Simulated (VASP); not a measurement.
# SiC in VASP: a series of runs, part 2 of 2

VASP 6.6.1. The steps go on from the part before.

## 4. Single point, PBE+D3(BJ)

INCAR

```
PREC = Accurate
ENCUT = 520
EDIFF = 1E-6
ISMEAR = 0
SIGMA = 0.02
LREAL = F
LASPH = T
NELM = 120
ALGO = Normal
ISIF = 2
LWAVE = F
LCHARG = F
LDIPOL = T
IDIPOL = 3
DIPOL = 0.5 0.5 0.500
GGA = PE
IVDW = 12
NBANDS = 11
GGA_COMPAT = F
NELMDL = -8
```

KPOINTS

```
Automatic mesh
0
Gamma
  9 9 1
```

POSCAR

```
SiC
1.0
    2.9760000000      0.0000000000      0.0000000000
   -1.4880000000      2.5772916017      0.0000000000
    0.0000000000      0.0000000000     28.0000000000
C Si
1 1
Direct
    0.3333333333      0.6666666667      0.5127500000
    0.6666666667      0.3333333333      0.4872500000
```

Potentials or basis: VASP PAW PBE potentials, release 64 (C, Si).

The run is started by

```sh
$ cat potpaw_PBE.64/C/POTCAR potpaw_PBE.64/Si/POTCAR > POTCAR
$ mpirun -np 1 vasp_std > vasp.out
```

OUTCAR:

```text
PREC = Accurate
   ENCUT = 520
   EDIFF = 1E-6
   ISMEAR = 0
   LREAL = F
   LASPH = T
   NELM = 120
   ISIF = 2
   GGA = PE
   IVDW = 12
   NELMDL = -8
 IVDW          = 12

 ion  position               nearest neighbor table
   1  0.333  0.667  0.513-   2 1.86   2 1.86   2 1.86
   2  0.667  0.333  0.487-   1 1.86   1 1.86   1 1.86

  LATTYP: Found a hexagonal cell.
 ALAT       =     2.9760000000
 C/A-ratio  =     9.4086021505

  Lattice vectors:

 A1 = (   2.9760000000,   0.0000000000,   0.0000000000)
[... 345 lines left out ...]

 Edisp (eV)   -0.25942

 E8    (eV) :    -0.1026

  FORCE on cell =-STRESS in cart. coord.  units (eV):
  Direction    XX          YY          ZZ          XY          YZ          ZX
  --------------------------------------------------------------------------------------
  -------------------------------------------------------------------------------------
  Total       1.91148     1.91148    -3.07328     0.00000     0.00000     0.00000
  in kB      14.26017    14.26017   -22.92756     0.00000     0.00000     0.00000
  external pressure =        1.86 kB  Pullay stress =        0.00 kB

 VOLUME and BASIS-vectors are now :
 -----------------------------------------------------------------------------
  energy-cutoff  :      520.00
  volume of cell :      214.76
      direct lattice vectors                 reciprocal lattice vectors
     2.976000000  0.000000000  0.000000000     0.336021505  0.194002107  0.000000000
    -1.488000000  2.577291602  0.000000000     0.000000000  0.388004213  0.000000000
     0.000000000  0.000000000 28.000000000     0.000000000  0.000000000  0.035714286

 POSITION                                       TOTAL-FORCE (eV/Angst)
 -----------------------------------------------------------------------------------
     -0.00000      1.71819     14.35700        -0.000000      0.000000     -4.300617
      1.48800      0.85910     13.64300         0.000000     -0.000000      4.300617
 -----------------------------------------------------------------------------------
    total drift:                                0.000000      0.000000      0.000082

  FREE ENERGIE OF THE ION-ELECTRON SYSTEM (eV)
  ---------------------------------------------------
  free  energy   TOTEN  =       -12.7907483966 eV

  energy  without entropy=      -12.7907483966  energy(sigma->0) =      -12.79074840

 vacuum level on the upper side and lower side of the slab         2.387         0.117
```

OSZICAR:

```text
N       E                     dE             d eps       ncg     rms          rms(c)
DAV:   1     0.493763099927E+02    0.49376E+02   -0.26786E+03   264   0.486E+02
DAV:   2    -0.877393034000E+01   -0.58150E+02   -0.49574E+02   403   0.909E+01
DAV:   3    -0.150491033635E+02   -0.62752E+01   -0.62663E+01   381   0.384E+01
[... 18 lines left out ...]
DAV:  22    -0.125313125202E+02   -0.20986E-04   -0.12147E-06   310   0.342E-03    0.611E-04
DAV:  23    -0.125313216768E+02   -0.91566E-05   -0.22393E-07   328   0.147E-03    0.281E-04
DAV:  24    -0.125313256073E+02   -0.39304E-05   -0.54173E-08   334   0.736E-04    0.211E-04
DAV:  25    -0.125313267258E+02   -0.11185E-05   -0.13027E-08   339   0.337E-04    0.571E-05
DAV:  26    -0.125313270546E+02   -0.32879E-06   -0.27958E-09   314   0.168E-04
   1 F= -.12790748E+02 E0= -.12790748E+02  d E =-.188419E-18
```

Wall time 54 s (1 thread of Intel Xeon Platinum 8559C (Emerald Rapids), shared host); peak memory 0.34 GiB.

Results:

| Item | Value |
| --- | --- |
| Free energy | -12.7907 eV |
| Largest force | 4.301 eV/Å |
| Band gap on the k mesh | 0.55 eV (least direct gap 0.59 eV) |
| Dispersion energy per atom | -0.130 eV |

Forces in eV/Å, atoms in the order of the input:
```
C    0.000  0.000 -4.301
Si   0.000  0.000  4.301
```

## 5. Single point, PBE+D3(BJ)

INCAR

```
PREC = Accurate
ENCUT = 520
EDIFF = 1E-6
ISMEAR = 0
SIGMA = 0.02
LREAL = False
LASPH = True
NELM = 120
ALGO = Normal
ISIF = 2
LWAVE = False
LCHARG = False
LDIPOL = True
IDIPOL = 3
DIPOL = 0.5 0.5 0.500
GGA = PE
IVDW = 12
NBANDS = 11
GGA_COMPAT = False
NELMDL = -8
```

KPOINTS

```
regular mesh
0
Gamma
  9 9 1
```

POSCAR

```
SiC
1.0
    2.9760000000      0.0000000000      0.0000000000
   -1.4880000000      2.5772916017      0.0000000000
    0.0000000000      0.0000000000     28.0000000000
C Si
1 1
Direct
    0.3333333333      0.6666666667      0.5178571429
    0.6666666667      0.3333333333      0.4821428571
```

The run is started by

```sh
$ cat potpaw_PBE.64/C/POTCAR potpaw_PBE.64/Si/POTCAR > POTCAR
$ mpirun -np 1 vasp_std > vasp.out
```

Wall time 41 s (1 thread of Intel Xeon Platinum 8559C (Emerald Rapids), shared host); peak memory 0.34 GiB.

Results (log left out):

```
Free energy                : -11.3830 eV
Largest force              : 5.382 eV/Å
Band gap on the k mesh     : zero (bands 4 and 5 overlap by 1.03 eV)
Dispersion energy per atom : -0.128 eV
```

Forces on the atoms (eV/Å):
```
C    0.000  0.000 -5.382
Si   0.000  0.000  5.382
```

Levels at points of the mesh, in eV from the Fermi level:
| k point | band 1 | band 2 | band 3 | band 4 | band 5 | band 6 | band 7 | band 8 | band 9 |
| --- | --- | --- | --- | --- | --- | --- | --- | --- | --- |
| (0.00, 0.00, 0.00) | -13.60 | -5.76 | -0.24 | 0.85 | 0.85 | 3.43 | 4.08 | 4.93 | 5.62 |

## 6. Single point, PBE+D3(BJ)

This run uses another cell than the first one.

INCAR

```
SYSTEM = SiC
PREC = Accurate ; ENCUT = 520
EDIFF = 1E-6 ; ISMEAR = 0
SIGMA = 0.02 ; LREAL = .False.
LASPH = .True. ; NELM = 120
ALGO = Normal ; ISIF = 2
LWAVE = .False. ; LCHARG = .False.
LDIPOL = .True. ; IDIPOL = 3
DIPOL = 0.5 0.5 0.500 ; GGA = PE
IVDW = 12 ; NBANDS = 11
GGA_COMPAT = .False. ; NELMDL = -8
```

KPOINTS

```
Automatic mesh
0
Gamma
  9 9 1
  0 0 0
```

POSCAR

```
SiC
1.0
    3.0160000000      0.0000000000      0.0000000000
   -1.5080000000      2.6119326178      0.0000000000
    0.0000000000      0.0000000000     28.0000000000
C Si
1 1
Direct
    0.3333333333      0.6666666667      0.5051071429
    0.6666666667      0.3333333333      0.4948928571
```

Potentials or basis: VASP PAW PBE potentials, release 64 (C, Si).

The run is started by

```sh
$ cat potpaw_PBE.64/C/POTCAR potpaw_PBE.64/Si/POTCAR > POTCAR
$ mpirun -np 1 vasp_std > vasp.out
```

OUTCAR:

```text
SYSTEM = SiC
   PREC = Accurate
   ENCUT = 520
   EDIFF = 1E-6
   ISMEAR = 0
   LREAL = .False.
   LASPH = .True.
   NELM = 120
   ISIF = 2
   GGA = PE
   IVDW = 12
   NELMDL = -8
 IVDW          = 12

 ion  position               nearest neighbor table
   1  0.333  0.667  0.505-   2 1.76   2 1.76   2 1.76
   2  0.667  0.333  0.495-   1 1.76   1 1.76   1 1.76

  LATTYP: Found a hexagonal cell.
 ALAT       =     3.0160000000
 C/A-ratio  =     9.2838196286

  Lattice vectors:

 A1 = (   3.0160000000,   0.0000000000,   0.0000000000)
 A2 = (  -1.5080000000,   2.6119326178,   0.0000000000)
 A3 = (   0.0000000000,   0.0000000000,  28.0000000000)

Analysis of symmetry for initial positions (statically):
=====================================================================
 Subroutine PRICEL returns:
 Original cell was already a primitive cell.

 Routine SETGRP: Setting up the symmetry group for a
 hexagonal supercell.

 Subroutine GETGRP returns: Found  6 space group operations
 (whereof  6 operations were pure point group operations)
 out of a pool of 24 trial point group operations.

The static configuration has the point symmetry C_3v.
[... 167 lines left out ...]
      8       1.6491      0.00000
      9       1.8894      0.00000
     10       2.4766      0.00000
     11       2.8137      0.00000
[... 141 lines left out ...]
 k-point    12 :       0.3333    0.3333    0.0000
  band No.  band energies     occupation
      1     -13.9826      2.00000
      2     -10.9112      2.00000
      3      -9.5152      2.00000
      4      -3.8334      2.00000
      5      -1.5390      0.00000
      6       2.3135      0.00000
      7       4.5581      0.00000
      8       6.0398      0.00000
      9       6.1723      0.00000
     10       7.5244      0.00000
     11       7.5640      0.00000

------------------------ aborting loop because EDIFF is reached ----------------------------------------

 vacuum level on the upper side and lower side of the slab       (xc-potential included)         0.683        -0.699

 Edisp (eV)   -0.25531

 E8    (eV) :    -0.1011

  FORCE on cell =-STRESS in cart. coord.  units (eV):
  Direction    XX          YY          ZZ          XY          YZ          ZX
  --------------------------------------------------------------------------------------
  -------------------------------------------------------------------------------------
  Total       2.58088     2.58088    -0.41887     0.00000     0.00000    -0.00000
  in kB      18.74680    18.74680    -3.04252     0.00000     0.00000    -0.00000
  external pressure =       11.48 kB  Pullay stress =        0.00 kB

 VOLUME and BASIS-vectors are now :
 -----------------------------------------------------------------------------
  energy-cutoff  :      520.00
  volume of cell :      220.57
      direct lattice vectors                 reciprocal lattice vectors
     3.016000000  0.000000000  0.000000000     0.331564987  0.191429134  0.000000000
    -1.508000000  2.611932618  0.000000000     0.000000000  0.382858269  0.000000000
     0.000000000  0.000000000 28.000000000     0.000000000  0.000000000  0.035714286

 POSITION                                       TOTAL-FORCE (eV/Angst)
 -----------------------------------------------------------------------------------
     -0.00000      1.74129     14.14300        -0.000000     -0.000000     -1.447149
      1.50800      0.87064     13.85700         0.000000      0.000000      1.447149
 -----------------------------------------------------------------------------------
    total drift:                                0.000000     -0.000000      0.000066

  FREE ENERGIE OF THE ION-ELECTRON SYSTEM (eV)
  ---------------------------------------------------
  free  energy   TOTEN  =       -14.0153727728 eV

  energy  without entropy=      -14.0153727728  energy(sigma->0) =      -14.01537277

 vacuum level on the upper side and lower side of the slab         1.922         0.513
```

OSZICAR:

```text
N       E                     dE             d eps       ncg     rms          rms(c)
DAV:   1     0.528300016965E+02    0.52830E+02   -0.26043E+03   264   0.474E+02
DAV:   2    -0.874608069452E+01   -0.61576E+02   -0.50719E+02   396   0.880E+01
DAV:   3    -0.167313222881E+02   -0.79852E+01   -0.79723E+01   373   0.426E+01
[... 17 lines left out ...]
DAV:  21    -0.137600379199E+02   -0.44538E-04   -0.41327E-06   299   0.563E-03    0.876E-04
DAV:  22    -0.137600508768E+02   -0.12957E-04   -0.47152E-07   344   0.201E-03    0.371E-04
DAV:  23    -0.137600584510E+02   -0.75742E-05   -0.12686E-07   327   0.111E-03    0.436E-04
DAV:  24    -0.137600606049E+02   -0.21539E-05   -0.21860E-08   336   0.592E-04    0.124E-04
DAV:  25    -0.137600614431E+02   -0.83817E-06   -0.60193E-09   318   0.244E-04
   1 F= -.14015373E+02 E0= -.14015373E+02  d E =-.103059E-23
```

Run time: 38 s. Hardware: 1 thread of Intel Xeon Platinum 8559C (Emerald Rapids), shared host; peak memory 0.34 GiB.

Results:

```
Free energy                : -14.0154 eV
Largest force              : 1.447 eV/Å
Band gap on the k mesh     : 2.23 eV (least direct gap 2.29 eV)
Dispersion energy per atom : -0.128 eV
```

Forces on the atoms (eV/Å):
```
C    0.000  0.000 -1.447
Si   0.000  0.000  1.447
```

## 7. Summary

| cell | gap on the mesh (eV) | largest force (eV/Å) |
| --- | --- | --- |
| a = 2.976, b = 2.976, c = 28.000 Å, angles 90.0, 90.0, 120.0°, 2 atoms, atomic positions A | 2.69 | 0.66 |
| a = 2.976, b = 2.976, c = 28.000 Å, angles 90.0, 90.0, 120.0°, 2 atoms, atomic positions B | 1.86 | 2.10 |
| a = 2.976, b = 2.976, c = 28.000 Å, angles 90.0, 90.0, 120.0°, 2 atoms, atomic positions C | 0.55 | 4.30 |
| a = 2.976, b = 2.976, c = 28.000 Å, angles 90.0, 90.0, 120.0°, 2 atoms, atomic positions D | none | 5.38 |
| a = 3.016, b = 3.016, c = 28.000 Å, angles 90.0, 90.0, 120.0°, 2 atoms, atomic positions E | 2.23 | 1.45 |

Alike in all rows: task single point; level PBE+D3(BJ); potentials or basis VASP PAW PBE potentials, release 64 (C, Si); no spin polarisation; k mesh 9 × 9 × 1; cutoff (eV) 520; smearing gaussian 0.02 eV.

Absolute energies hang on the potentials; compare differences alone.
